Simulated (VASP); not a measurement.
BP, 2 atoms in the cell. Symmetry: R3m, No. 160, trigonal system. The conventional cell has a = 3.207 Å, b = 3.207 Å, c = 7.818 Å, α = 90.00°, β = 90.00°, γ = 120.00°. Within 2.6 Å of B (site symmetry 3m) lie 4 P at 1.96 Å. Within 2.6 Å of P (site symmetry 3m) lie 4 B at 1.96 Å.  This cell differs from its parent crystal: strained cell.

* Program: VASP 6.6.1
* Task: relaxation of the atoms
* Functional: LDA
* Potentials or basis: VASP PAW LDA potentials, release 64 (B, P)
* Cutoff: 450 eV
* k mesh: 9 × 9 × 9
* Occupations: gaussian, width 0.02 eV
* Spin: no spin polarisation
* Dipole correction: no
* Further INCAR settings: ALGO = Normal; EDIFF = 1e-07; IBRION = 2; EDIFFG = -0.002; NSW = 60

Potentials or basis: VASP PAW LDA potentials, release 64 (B, P).

Command:

```sh
$ cat potpaw_LDA.64/B/POTCAR potpaw_LDA.64/P/POTCAR > POTCAR
$ mpirun -np 1 vasp_std > vasp.out
```

Hardware: 1 thread of Intel Xeon 8481C (shared host).

How long does it take, and how much memory?

Run time: 11 s on 1 thread of Intel Xeon 8481C, with other jobs on the host, peak memory 0.13 GiB. Counts: scf iterations 23, k points 85, ion steps 3.
